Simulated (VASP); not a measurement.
# Mn (P6_3/mmc) in VASP: notebook

The runs below take Mn through single point, with LDA.

Everything below comes from runs of VASP 6.6.1. Logs are shortened: lines on timing, memory, paths and dates and some standing lists are left out, and cuts for length are marked.

### 1 The cell of the first run

It takes space group P6_3/mmc (No. 194, hexagonal). Conventional cell: a = 2.528 Å, b = 2.528 Å, c = 8.140 Å, α = 90.00°, β = 90.00°, γ = 120.00°. Mn (site symmetry -3m) has 12 Mn at 2.50 to 2.53 Å within 3.3 Å. Within 3.3 Å of Mn (site symmetry -6m2) lie 12 Mn at 2.50 to 2.53 Å.

### 2 Single point, LDA (volume scaled by 1.12)

INCAR reads:

```
SYSTEM = Mn
ALGO     = Normal         ! electronic algorithm
EDIFF    = 1E-7           ! SCF threshold, eV
ENCUT    = 520            ! plane-wave cutoff, eV
ISIF     = 2              ! what is computed and relaxed
ISMEAR   = -1             ! smearing method
LASPH    = .TRUE.         ! aspherical terms in the spheres
LCHARG   = .TRUE.         ! write CHGCAR
LELF     = .TRUE.         ! ELF
LREAL    = .FALSE.        ! projectors in reciprocal space
LVHAR    = .TRUE.       
LWAVE    = .FALSE.        ! write WAVECAR
NBANDS   = 34             ! bands
NELM     = 80             ! most SCF steps
PREC     = Accurate       ! precision mode
SIGMA    = 0.1            ! smearing width, eV
```

KPOINTS reads:

```
k-points
0
G
  17 17 5
  0 0 0
```

POSCAR reads:

```
Mn
1.0
    2.5277110746      0.0000000000      0.0000000000
   -1.2638555373      2.1890620041      0.0000000000
    0.0000000000      0.0000000000      8.1395216225
Mn
4
Direct
    1.0000000000      0.0000000000      1.0000000000
    1.0000000000      1.0000000000      0.5000000000
    0.3333333333      0.6666666667      0.2500000000
    0.6666666667      0.3333333333      0.7500000000
```

Potentials or basis: VASP PAW LDA potentials, release 64 (Mn_pv).

Run with:

```
> cat potpaw_LDA.64/Mn_pv/POTCAR > POTCAR
> mpirun -np 1 vasp_std > vasp.out
```

OUTCAR:

```text
SYSTEM = Mn
   EDIFF = 1E-7
   ENCUT = 520
   ISIF = 2
   ISMEAR = -1
   LASPH = .TRUE.
   LREAL = .FALSE.
   NELM = 80
   PREC = Accurate

 ion  position               nearest neighbor table
   1  0.000  0.000  0.000-   3 2.50   4 2.50   4 2.50   3 2.50   4 2.50   3 2.50
   2  0.000  0.000  0.500-   3 2.50   4 2.50   4 2.50   3 2.50   4 2.50   3 2.50
   3  0.333  0.667  0.250-   1 2.50   2 2.50   1 2.50   2 2.50   1 2.50   2 2.50
   4  0.667  0.333  0.750-   1 2.50   2 2.50   1 2.50   2 2.50   1 2.50   2 2.50

  LATTYP: Found a hexagonal cell.
 ALAT       =     2.5277110746
 C/A-ratio  =     3.2201155046

  Lattice vectors:

 A1 = (   2.5277110746,   0.0000000000,   0.0000000000)
 A2 = (  -1.2638555373,   2.1890620041,   0.0000000000)
 A3 = (   0.0000000000,   0.0000000000,   8.1395216225)

Analysis of symmetry for initial positions (statically):
=====================================================================
 Subroutine PRICEL returns:
 Original cell was already a primitive cell.

 Routine SETGRP: Setting up the symmetry group for a
 hexagonal supercell.

 Subroutine GETGRP returns: Found 24 space group operations
 (whereof 12 operations were pure point group operations)
 out of a pool of 24 trial point group operations.

The static configuration has the point symmetry D_3d.
 The point group associated with its full space group is D_6h.

Analysis of symmetry for dynamics (positions and initial velocities):
=====================================================================
 Subroutine PRICEL returns:
 Original cell was already a primitive cell.

 Routine SETGRP: Setting up the symmetry group for a
 hexagonal supercell.

 Subroutine GETGRP returns: Found 24 space group operations
 (whereof 12 operations were pure point group operations)
 out of a pool of 24 trial point group operations.

The dynamic configuration has the point symmetry D_3d.
 The point group associated with its full space group is D_6h.

 Subroutine INISYM returns: Found 24 space group operations
 (whereof 12 operations are pure point group operations),
 and found     1 'primitive' translations

----------------------------------------------------------------------------------------

                                     Primitive cell

  volume of cell :      45.0385

[... 84 lines left out ...]
   ISTART =      0    job   : 0-new  1-cont  2-samecut
   ICHARG =      2    charge: 1-file 2-atom 10-const
   ISPIN  =      1    spin polarized calculation?
   LNONCOLLINEAR =      F non collinear calculations
   LSORBIT =      F    spin-orbit coupling
   LASPH  =      T    aspherical Exc in radial PAW
   ENCUT  =  520.0 eV  38.22 Ry    6.18 a.u.   4.70  4.70 15.13*2*pi/ulx,y,z
   NELM   =     80;   NELMIN=  2; NELMDL= -5     # of ELM steps
   EDIFF  = 0.1E-06   stopping-criterion for ELM
   LREAL  =      F    real-space projection
   EDIFFG = 0.1E-05   stopping-criterion for IOM
   NSW    =      0    number of steps for IOM
   IBRION =     -1    ionic relax: 0-MD 1-quasi-New 2-CG
   NFREE  =      0    steps in history (QN), initial steepest desc. (CG)
   ISIF   =      2    stress and relaxation
   ISYM   =      2    0-nonsym 1-usesym 2-fastsym
   POTIM  = 0.5000    time-step for ionic-motion
   TEBEG  =    0.0;   TEEND  =   0.0 temperature during run
   PSTRESS=    0.0 pullay stress
   NELECT =      52.0000    total number of electrons
   NUPDOWN=      -1.0000    fix difference up-down
   EMIN   =  10.00;   EMAX   =-10.00  energy-range for DOS
   EFERMI =   0.00;   METHOD = LEGACY
   ISMEAR =    -1;   SIGMA  =   0.10  broadening in eV -4-tet -1-fermi 0-gaus
   EFERMI_NEDOS =   21; number of points for ismear=-14 and -15
   IALGO  =     38    algorithm
   IMIX   =      4    mixing-type and parameters
     AMIX     =   0.40;   BMIX     =  1.00
     AMIX_MAG =   1.60;   BMIX_MAG =  1.00
  volume/ion in A,a.u.               =      11.26        75.98
  Fermi-wavevector in a.u.,A,eV,Ry     =   1.717438  3.245488 40.131669  2.949594
  Thomas-Fermi vector in A             =   2.794438
   LORBIT       =      0    0 simple, 1 ext, 2 COOP (PROOUT), +10 PAW based schemes
   GGA     = CA    functional components
   LHFCALC =     F    Hartree Fock is set to
   AEXX    =    0.0000 exact exchange contribution
   IVDW    =     0    specifies the selected vdW correction
   LEPSILON=     F    determine dielectric tensor
   LRPA    =     F    only Hartree local field effects (RPA)
 non-spin polarized calculation
  energy-cutoff  :      520.00
  volume of cell :       45.04
 maximum number of plane-waves:      1231
 NGX is ok and might be reduce to    20
   NGX =  9   NGY =  9   NGZ = 31

 number of electron      52.0000016 magnetization

 Free energy of the ion-electron system (eV)
  ---------------------------------------------------
  ext. energy  EPLUGINS =         0.00000000
  ---------------------------------------------------
  free energy    TOTEN  =       -40.20307487 eV

  energy without entropy =      -40.01489712  energy(sigma->0) =      -40.10898599

 E-fermi :   9.5754     XC(G=0): -14.0856

 val. band max:        9.5742024786   @ k =   0.1765   0.1176   0.4000
 cond. band min:       9.5768260119   @ k =   0.2941   0.0000   0.0000
 fundamental gap:      0.0026235333
 Fermi energy:         9.5754288516

 k-point     1 :       0.0000    0.0000    0.0000
  band No.  band energies     occupation
      1     -38.2855      2.00000
      2     -37.9736      2.00000
      3     -37.9119      2.00000
      4     -37.6951      2.00000
      5     -37.6951      2.00000
      6     -37.6496      2.00000
[... 877 lines left out ...]
     33      11.1820      0.00000
     34      11.7305      0.00000

 [... further k-points ...]
[... 5 lines left out ...]
  --------------------------------------------------------------------------------------
  -------------------------------------------------------------------------------------
  Total       -8.0910460     -8.0910460     -8.1936670     -0.0000000     -0.0000000     -0.0000000
  in kB     -287.8265672   -287.8265672   -291.4771530     -0.0000000     -0.0000000     -0.0000000
  external PRESSURE =    -289.0434291 kB  Pullay stress =       0.0000000 kB

 VOLUME and BASIS-vectors are now :
 -----------------------------------------------------------------------------
  energy-cutoff  :      520.00
  volume of cell :       45.04
      direct lattice vectors                 reciprocal lattice vectors
     2.527711075  0.000000000  0.000000000     0.395614835  0.228408332  0.000000000
    -1.263855537  2.189062004  0.000000000     0.000000000  0.456816663  0.000000000
     0.000000000  0.000000000  8.139521623     0.000000000  0.000000000  0.122857343

 POSITION                                       TOTAL-FORCE (eV/Angst)
 -----------------------------------------------------------------------------------
      0.00000      0.00000      0.00000        -0.000000      0.000000      0.000000
      0.00000      0.00000      4.06976        -0.000000      0.000000      0.000000
     -0.00000      1.45937      2.03488         0.000000      0.000000     -0.000000
      1.26386      0.72969      6.10464        -0.000000      0.000000      0.000000
 -----------------------------------------------------------------------------------
    total drift:                                0.000000     -0.000000      0.000000

  FREE ENERGIE OF THE ION-ELECTRON SYSTEM (eV)
  ---------------------------------------------------
  free  energy   TOTEN  =       -40.2030748657 eV

  energy  without entropy=      -40.0148971197  energy(sigma->0) =      -40.10898599
```

stdout:

```text
POSCAR found type information on POSCAR Mn
 POSCAR found :  1 types and       4 ions
 scaLAPACK will be used
 LDA part: xc-table for (Slater(with rela. corr.)+CA(PZ))
 , standard interpolation
 POSCAR, INCAR and KPOINTS ok, starting setup
 FFT: planning ... GRIDC
 FFT: planning ... GRID_SOFT
 FFT: planning ... GRID
 WAVECAR not read
 entering main loop
```

Wall time 94 s (1 thread of Intel Xeon 6975P-C (Granite Rapids), shared host); peak memory 0.21 GiB.

What came out:

- Free energy: -40.2031 eV
- Pressure: -28.9 GPa
- Band gap on the k mesh: zero (band 26 reaches 10.76 eV, above the bottom of band 27 at 8.77 eV)

Stress tensor (GPa, compression positive):
```
-28.78   0.00   0.00
  0.00 -28.78   0.00
  0.00   0.00 -29.15
```

Levels at points of the mesh, in eV from the Fermi level:
```tsv
k point	band 24	band 25	band 26	band 27	band 28	band 29
(0.00, 0.00, 0.00)	-0.72	-0.72	-0.65	-0.65	0.21	0.21
```

Caveat: the run has no spin polarisation. Spin polarisation is off, so any magnetic state and its effect on volume and gap are missing.

[end of part 1 of 4]
